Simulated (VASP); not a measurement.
# MnSn2 (I4/mcm) in VASP: a series of runs

Runs on MnSn2. Level: PBEsol. Tasks: single point.

All numbers are computed with VASP 6.6.1; they aren't measurements. Logs are shortened: lines on timing, memory, paths and dates and some standing lists are left out, and cuts for length are marked.

### 1 The cell of the first run

The structure is tetragonal, space group I4/mcm (No. 140). Conventional cell: a = 6.506 Å, b = 6.506 Å, c = 5.319 Å, α = 90.00°, β = 90.00°, γ = 90.00°. Within 3.5 Å of Mn (site symmetry 422) lie 2 Mn at 2.66 Å and 8 Sn at 2.77 Å. Sn (site symmetry m2m) has 4 Mn at 2.77 Å and 11 Sn at 3.03 to 3.44 Å within 3.7 Å.

### 2 Single point, PBEsol, collinear spin, ferromagnetic start

File INCAR:

```
SYSTEM = MnSn2
PREC = Accurate ; ENCUT = 520
EDIFF = 1E-6 ; ISMEAR = 0
SIGMA = 0.1 ; LREAL = .FALSE.
LASPH = .TRUE. ; NELM = 150
ALGO = Fast ; ISIF = 2
LWAVE = .FALSE. ; LCHARG = .FALSE.
ISPIN = 2 ; MAGMOM = 2.79 2.79 0 0 0 0
LORBIT = 11 ; LMAXMIX = 4
GGA = PS ; NBANDS = 54
KPAR = 4
```

File KPOINTS:

```
regular mesh
0
G
  8 8 8
  0 0 0
```

File POSCAR:

```
MnSn2
1.0
   -3.2530275008      3.2530275008      2.6594351704
    3.2530275008     -3.2530275008      2.6594351704
    3.2530275008      3.2530275008     -2.6594351704
Mn Sn
2 4
Direct
    0.7500000000      0.7500000000      0.0000000000
    0.2500000000      0.2500000000      0.0000000000
    0.1644806254      0.6644806254      0.8289612508
    0.6644806254      0.8355193746      0.5000000000
    0.8355193746      0.3355193746      0.1710387492
    0.3355193746      0.1644806254      0.5000000000
```

Potentials or basis: VASP PAW PBE potentials, release 64 (Mn_pv, Sn_d).

Started as:

```bash
> cat potpaw_PBE.64/Mn_pv/POTCAR potpaw_PBE.64/Sn_d/POTCAR > POTCAR
> mpirun -np 4 vasp_std > vasp.out
```

OUTCAR:

```text
SYSTEM = MnSn2
   PREC = Accurate
   ENCUT = 520
   EDIFF = 1E-6
   ISMEAR = 0
   LREAL = .FALSE.
   LASPH = .TRUE.
   NELM = 150
   ISIF = 2
   ISPIN = 2
   LORBIT = 11
   GGA = PS

 ion  position               nearest neighbor table
   1  0.750  0.750  0.000-   2 2.66   2 2.66   6 2.77   4 2.77   4 2.77   6 2.77   3 2.77   5 2.77
                             3 2.77   5 2.77
   2  0.250  0.250  0.000-   1 2.66   1 2.66   5 2.77   6 2.77   6 2.77   3 2.77   4 2.77   4 2.77
                             5 2.77   3 2.77
   3  0.164  0.664  0.829-   1 2.77   2 2.77   1 2.77   2 2.77   5 3.03   5 3.09   5 3.09   6 3.41
                             4 3.41   4 3.41   6 3.41   6 3.44   4 3.44   4 3.44   6 3.44
   4  0.664  0.836  0.500-   2 2.77   1 2.77   1 2.77   2 2.77   6 3.03   6 3.09   6 3.09   5 3.41
                             3 3.41   3 3.41   5 3.41   3 3.44   5 3.44   3 3.44   5 3.44
   5  0.836  0.336  0.171-   1 2.77   2 2.77   1 2.77   2 2.77   3 3.03   3 3.09   3 3.09   6 3.41
                             4 3.41   6 3.41   4 3.41   6 3.44   4 3.44   6 3.44   4 3.44
   6  0.336  0.164  0.500-   1 2.77   2 2.77   2 2.77   1 2.77   4 3.03   4 3.09   4 3.09   5 3.41
                             3 3.41   3 3.41   5 3.41   3 3.44   5 3.44   5 3.44   3 3.44

  LATTYP: Found a body centered tetragonal cell.
 ALAT       =     6.5060550016
 C/A-ratio  =     0.8175261875

  Lattice vectors:

 A1 = (  -3.2530275008,   3.2530275008,   2.6594351704)
 A2 = (   3.2530275008,  -3.2530275008,   2.6594351704)
 A3 = (   3.2530275008,   3.2530275008,  -2.6594351704)

Analysis of symmetry for initial positions (statically):
=====================================================================
 Subroutine PRICEL returns:
 Original cell was already a primitive cell.

 Routine SETGRP: Setting up the symmetry group for a
 body centered tetragonal supercell.

 Subroutine GETGRP returns: Found 16 space group operations
 (whereof  8 operations were pure point group operations)
 out of a pool of 16 trial point group operations.

The static configuration has the point symmetry C_4h.
 The point group associated with its full space group is D_4h.

Analysis of symmetry for dynamics (positions and initial velocities):
=====================================================================
 Subroutine PRICEL returns:
 Original cell was already a primitive cell.

 Routine SETGRP: Setting up the symmetry group for a
 body centered tetragonal supercell.

 Subroutine GETGRP returns: Found 16 space group operations
 (whereof  8 operations were pure point group operations)
 out of a pool of 16 trial point group operations.

The dynamic configuration has the point symmetry C_4h.
 The point group associated with its full space group is D_4h.

Analysis of structural, dynamic, and magnetic symmetry:
=====================================================================
 Subroutine PRICEL returns:
 Original cell was already a primitive cell.

 Routine SETGRP: Setting up the symmetry group for a
 body centered tetragonal supercell.

 Subroutine GETGRP returns: Found 16 space group operations
 (whereof  8 operations were pure point group operations)
 out of a pool of 16 trial point group operations.

The overall configuration has the point symmetry C_4h.
 The point group associated with its full space group is D_4h.

 Subroutine INISYM returns: Found 16 space group operations
 (whereof  8 operations are pure point group operations),
 and found     1 'primitive' translations

----------------------------------------------------------------------------------------

                                     Primitive cell

  volume of cell :     112.5706

  direct lattice vectors                    reciprocal lattice vectors
    -3.253027501  3.253027501  2.659435170     0.000000000  0.153702974  0.188009847
     3.253027501 -3.253027501  2.659435170     0.153702974  0.000000000  0.188009847
     3.253027501  3.253027501 -2.659435170     0.153702974  0.153702974  0.000000000

  length of vectors
     5.313847125  5.313847125  5.313847125     0.242842144  0.242842144  0.217368830

  position of ions in fractional coordinates (direct lattice)
     0.750000000  0.750000000  0.000000000
     0.250000000  0.250000000  0.000000000
     0.164480625  0.664480625  0.828961251
     0.664480625  0.835519375  0.500000000
     0.835519375  0.335519375  0.171038749
     0.335519375  0.164480625  0.500000000

  ion indices of the primitive-cell ions
   primitive index   ion index
                 1           1
                 2           2
                 3           3
                 4           4
                 5           5
                 6           6

----------------------------------------------------------------------------------------

 KPOINTS: regular mesh

Automatic generation of k-mesh.
 Grid dimensions read from file:
 generate k-points for:    8    8    8

 Generating k-lattice:

  Cartesian coordinates                     Fractional coordinates (reciprocal lattice)
     0.000000000  0.019212872  0.023501231     0.125000000  0.000000000  0.000000000
     0.019212872  0.000000000  0.023501231     0.000000000  0.125000000  0.000000000
     0.019212872  0.019212872  0.000000000     0.000000000  0.000000000  0.125000000

  Length of vectors
     0.030355268  0.030355268  0.027171104

  Shift w.r.t. Gamma in fractional coordinates (k-lattice)
     0.000000000  0.000000000  0.000000000

 Subroutine IBZKPT returns following result:
 ===========================================

 Found     59 irreducible k-points:

 Following reciprocal coordinates:
            Coordinates               Weight
  0.000000  0.000000  0.000000      1.000000
  0.125000  0.000000  0.000000      8.000000
  0.250000  0.000000  0.000000      8.000000
  0.375000 -0.000000  0.000000      8.000000
  0.500000  0.000000  0.000000      4.000000
  0.125000  0.125000  0.000000      8.000000
[... 16 lines left out ...]
  0.250000  0.125000  0.125000     16.000000
  0.375000  0.125000  0.125000      8.000000
 [... further k-points ...]
   k-points           NKPTS =     59   k-points in BZ     NKDIM =     59   number of bands    NBANDS=     54
   number of dos      NEDOS =    301   number of ions     NIONS =      6
   total plane-waves  NPLWV =  64000
   dimension x,y,z NGX =    40 NGY =   40 NGZ =   40
   dimension x,y,z NGXF=    80 NGYF=   80 NGZF=   80
   ions per type =               2   4
   NGX,Y,Z   is equivalent  to a cutoff of  12.51, 12.51, 12.51 a.u.
   NGXF,Y,Z  is equivalent  to a cutoff of  25.03, 25.03, 25.03 a.u.
 SYSTEM =  MnSn2
   PREC   = accura    normal or accurate (medium, high low for compatibility)
   ISTART =      0    job   : 0-new  1-cont  2-samecut
   ICHARG =      2    charge: 1-file 2-atom 10-const
   ISPIN  =      2    spin polarized calculation?
   LNONCOLLINEAR =      F non collinear calculations
   LSORBIT =      F    spin-orbit coupling
   LASPH  =      T    aspherical Exc in radial PAW
   ENCUT  =  520.0 eV  38.22 Ry    6.18 a.u.   9.88  9.88  9.88*2*pi/ulx,y,z
   NELM   =    150;   NELMIN=  2; NELMDL= -5     # of ELM steps
   EDIFF  = 0.1E-05   stopping-criterion for ELM
   LREAL  =      F    real-space projection
   EDIFFG = 0.1E-04   stopping-criterion for IOM
   NSW    =      0    number of steps for IOM
   IBRION =     -1    ionic relax: 0-MD 1-quasi-New 2-CG
   NFREE  =      0    steps in history (QN), initial steepest desc. (CG)
   ISIF   =      2    stress and relaxation
   ISYM   =      2    0-nonsym 1-usesym 2-fastsym
   POTIM  = 0.5000    time-step for ionic-motion
   TEBEG  =    0.0;   TEEND  =   0.0 temperature during run
   PSTRESS=    0.0 pullay stress
   NELECT =      82.0000    total number of electrons
   NUPDOWN=      -1.0000    fix difference up-down
   EMIN   =  10.00;   EMAX   =-10.00  energy-range for DOS
   EFERMI =   0.00;   METHOD = LEGACY
   ISMEAR =     0;   SIGMA  =   0.10  broadening in eV -4-tet -1-fermi 0-gaus
   EFERMI_NEDOS =   21; number of points for ismear=-14 and -15
   IALGO  =     68    algorithm
   IMIX   =      4    mixing-type and parameters
     AMIX     =   0.40;   BMIX     =  1.00
     AMIX_MAG =   1.60;   BMIX_MAG =  1.00
  volume/ion in A,a.u.               =      18.76       126.61
  Fermi-wavevector in a.u.,A,eV,Ry     =   1.473006  2.783578 29.521193  2.169746
  Thomas-Fermi vector in A             =   2.587952
   LORBIT       =     11    0 simple, 1 ext, 2 COOP (PROOUT), +10 PAW based schemes
   GGA     = PS    functional components
   LHFCALC =     F    Hartree Fock is set to
   AEXX    =    0.0000 exact exchange contribution
   IVDW    =     0    specifies the selected vdW correction
   LEPSILON=     F    determine dielectric tensor
   LRPA    =     F    only Hartree local field effects (RPA)
 spin polarized calculation
 RMM-DIIS sequential band-by-band and
 Gauss-broadening in eV      SIGMA  =   0.10
  energy-cutoff  :      520.00
  volume of cell :      112.57
 maximum number of plane-waves:      3044
   NGX = 19   NGY = 19   NGZ = 19

 number of electron      81.9999983 magnetization       4.1160573

 Free energy of the ion-electron system (eV)
  ---------------------------------------------------
  ext. energy  EPLUGINS =         0.00000000
  ---------------------------------------------------
  free energy    TOTEN  =       -36.62392582 eV

  energy without entropy =      -36.60911497  energy(sigma->0) =      -36.61652039

 E-fermi :  10.1770     XC(G=0): -11.9212

 val. band max:       10.1725309797   @ k =   0.3750  -0.0000   0.0000
 cond. band min:      10.1772703457   @ k =  -0.3750   0.5000   0.2500
 fundamental gap:      0.0047393659
 Fermi energy:        10.1770000904

 spin component 1

 k-point     1 :       0.0000    0.0000    0.0000
  band No.  band energies     occupation
      1     -38.5231      1.00000
      2     -38.5231      1.00000
      3     -38.5022      1.00000
      4     -38.5022      1.00000
      5     -38.4629      1.00000
      6     -38.2642      1.00000
[... 45 lines left out ...]
     52      15.1389      0.00000
     53      15.6717      0.00000
[... 1286 lines left out ...]
     52      14.8015      0.00000
     53      15.8848      0.00000

 [... further k-points ...]

 spin component 2

 k-point     1 :       0.0000    0.0000    0.0000
  band No.  band energies     occupation
      1     -36.1883      1.00000
      2     -36.1763      1.00000
      3     -36.1763      1.00000
      4     -36.1529      1.00000
      5     -36.1529      1.00000
      6     -35.9675      1.00000
[... 45 lines left out ...]
     52      15.8278      0.00000
     53      16.2115      0.00000
[... 1286 lines left out ...]
     52      15.0677      0.00000
     53      16.1504      0.00000

 [... further k-points ...]

 [bands above 53 left out]

------------------------ aborting loop because EDIFF is reached ----------------------------------------

  FORCE on cell =-STRESS in cart. coord.  units (eV):
  Direction    XX          YY          ZZ          XY          YZ          ZX
  --------------------------------------------------------------------------------------
  -------------------------------------------------------------------------------------
  Total       -0.0085686     -0.0085686      0.0047949      0.0000000     -0.0000000      0.0000000
  in kB       -0.1219535     -0.1219535      0.0682436      0.0000000     -0.0000000      0.0000000
  external PRESSURE =      -0.0585544 kB  Pullay stress =       0.0000000 kB

 VOLUME and BASIS-vectors are now :
 -----------------------------------------------------------------------------
  energy-cutoff  :      520.00
  volume of cell :      112.57
      direct lattice vectors                 reciprocal lattice vectors
    -3.253027501  3.253027501  2.659435170     0.000000000  0.153702974  0.188009847
     3.253027501 -3.253027501  2.659435170     0.153702974  0.000000000  0.188009847
     3.253027501  3.253027501 -2.659435170     0.153702974  0.153702974  0.000000000

 POSITION                                       TOTAL-FORCE (eV/Angst)
 -----------------------------------------------------------------------------------
      0.00000      0.00000      3.98915         0.000000     -0.000000      0.000000
      0.00000      0.00000      1.32972         0.000000     -0.000000      0.000000
      4.32315      1.07012      0.00000        -0.001214     -0.001214      0.000000
      2.18291      1.07012      2.65944         0.001214     -0.001214      0.000000
     -1.07012      2.18291      2.65944         0.001214      0.001214     -0.000000
      1.07012      2.18291      0.00000        -0.001214      0.001214     -0.000000
 -----------------------------------------------------------------------------------
    total drift:                               -0.000000     -0.000000      0.000000

  FREE ENERGIE OF THE ION-ELECTRON SYSTEM (eV)
  ---------------------------------------------------
  free  energy   TOTEN  =       -36.6239258167 eV

  energy  without entropy=      -36.6091149670  energy(sigma->0) =      -36.61652039

 total charge

# of ion       s       p       d       tot
------------------------------------------
    1        0.288   6.256   5.191  11.735
    2        0.288   6.256   5.191  11.735
    3        1.174   1.150  10.028  12.352
    4        1.174   1.150  10.028  12.352
    5        1.174   1.150  10.028  12.352
    6        1.174   1.150  10.028  12.352
--------------------------------------------------
tot          5.271  17.112  50.493  72.876

 magnetization (x)

# of ion       s       p       d       tot
------------------------------------------
    1        0.014   0.010   2.205   2.229
    2        0.014   0.010   2.205   2.229
    3       -0.016  -0.076   0.003  -0.088
    4       -0.016  -0.076   0.003  -0.088
    5       -0.016  -0.076   0.003  -0.088
    6       -0.016  -0.076   0.003  -0.088
--------------------------------------------------
tot         -0.036  -0.283   4.425   4.106
```

It took 6.2 min on 4 MPI ranks of Oxide Virtual Turin-like, shared host; peak memory 0.61 GiB.

Results:

```yaml
Free_energy: -36.6239 eV
Pressure: 0.0 GPa
Net_moment: 4.12 μB per cell
Site_moments: Mn +2.23; Sn -0.09 μB
Valence_electrons_inside_the_program's_atomic_spheres: Mn 11.73; Sn 12.35
```

Levels at points of the mesh, in eV from the Fermi level:
Spin up:
```csv
k point,band 41,band 42,band 43,band 44,band 45,band 46
"(0.00, 0.00, 0.00)",-1.44,-1.04,-0.80,-0.80,0.25,0.32
"(0.50, 0.00, 0.00)",-1.02,-1.02,0.13,0.13,1.98,1.98
"(0.50, 0.50, 0.00)",-1.34,-0.89,-0.80,0.55,1.12,1.19
"(0.50, 0.50, 0.50)",-0.88,0.30,0.56,1.72,2.59,2.63
```
Spin down:
```
           k point  band 35  band 36  band 37  band 38  band 39  band 40  band 41  band 42  band 43  band 44
(0.00, 0.00, 0.00)    -2.33    -2.33    -1.93    -1.68    -1.05    -0.77     0.18     0.42     1.57     1.57
(0.50, 0.00, 0.00)    -0.97    -0.97    -0.62    -0.62     0.31     0.31     0.87     0.87     1.35     1.35
(0.50, 0.50, 0.00)    -2.49    -2.00    -1.82    -0.91    -0.07    -0.07     0.37     1.42     1.58     2.00
(0.50, 0.50, 0.50)    -1.44    -0.91    -0.50     0.03     0.50     0.78     1.40     1.40     1.83     2.10
```

Caveat: the PAW data sets were made with another functional, which shifts forces and pressure a little; spin-orbit coupling is left out, which moves the levels of the heavy elements.

### 3 Single point, PBEsol, collinear spin, ferromagnetic start (18.20 Å³/atom)

This run uses another cell than the first one, of 18.20 Å³/atom.

File INCAR:

```
SYSTEM = MnSn2
PREC = Accurate
ENCUT = 520
EDIFF = 1E-6
ISMEAR = 0
SIGMA = 0.1
LREAL = .False.
LASPH = .True.
NELM = 150
ALGO = Normal
ISIF = 2
LWAVE = .False.
LCHARG = .True.
ISPIN = 2
MAGMOM = 2.44 2.44 0 0 0 0
LORBIT = 11
LMAXMIX = 4
GGA = PS
LVHAR = .True.
NBANDS = 54
KPAR = 4
```

File KPOINTS:

```
Automatic mesh
0
Gamma
  8 8 8
  0 0 0
```

File POSCAR:

```
MnSn2
1.0
   -3.2187142630      3.2187142630      2.6349462757
    3.2187142630     -3.2187142630      2.6349462757
    3.2187142630      3.2187142630     -2.6349462757
Mn Sn
2 4
Direct
    0.7500000000      0.7500000000      0.0000000000
    0.2500000000      0.2500000000      0.0000000000
    0.1640151119      0.6640151119      0.8280302238
    0.6640151119      0.8359848881      0.5000000000
    0.8359848881      0.3359848881      0.1719697762
    0.3359848881      0.1640151119      0.5000000000
```

Potentials or basis: VASP PAW PBE potentials, release 64 (Mn_pv, Sn_d).

Started as:

```bash
> cat potpaw_PBE.64/Mn_pv/POTCAR potpaw_PBE.64/Sn_d/POTCAR > POTCAR
> mpirun -np 4 vasp_std > vasp.out
```

Wall time 5.7 min (4 MPI ranks of AMD EPYC 9755, shared host); peak memory 0.59 GiB.

It converged, with:

```
Free energy                                           : -36.5896 eV
Pressure                                              : 3.2 GPa
Band gap on the k mesh                                : zero (filled and empty bands overlap)
Net moment                                            : 4.00 μB per cell
Site moments                                          : Mn +2.15; Sn -0.08 μB
Valence electrons inside the program's atomic spheres : Mn 11.78; Sn 12.39
```

Levels at points of the mesh, in eV from the Fermi level:
Spin up:
```tsv
k point	band 39	band 40	band 41	band 42	band 43	band 44	band 45	band 46	band 47	band 48
(0.00, 0.00, 0.00)	-1.75	-1.64	-1.39	-0.98	-0.72	-0.72	0.38	0.48	0.48	0.60
(0.50, 0.00, 0.00)	-1.33	-1.33	-0.95	-0.95	0.21	0.21	2.15	2.15	3.38	3.38
(0.50, 0.50, 0.00)	-1.75	-1.32	-1.30	-0.82	-0.72	0.69	1.25	1.40	3.05	3.82
(0.50, 0.50, 0.50)	-1.22	-0.81	-0.81	0.44	0.67	1.79	2.69	2.69	2.75	3.20
```
Spin down:
| k point | band 37 | band 38 | band 39 | band 40 | band 41 | band 42 |
| --- | --- | --- | --- | --- | --- | --- |
| (0.00, 0.00, 0.00) | -2.03 | -1.68 | -1.12 | -0.82 | 0.19 | 0.40 |
| (0.50, 0.00, 0.00) | -0.66 | -0.66 | 0.29 | 0.29 | 0.87 | 0.87 |
| (0.50, 0.50, 0.00) | -1.88 | -0.97 | -0.12 | -0.09 | 0.35 | 1.42 |
| (0.50, 0.50, 0.50) | -0.53 | 0.12 | 0.47 | 0.81 | 1.41 | 1.41 |

Caveat: the cell stands under pressure; the PAW data sets were made with another functional, which shifts forces and pressure a little; spin-orbit coupling is left out, which moves the levels of the heavy elements.
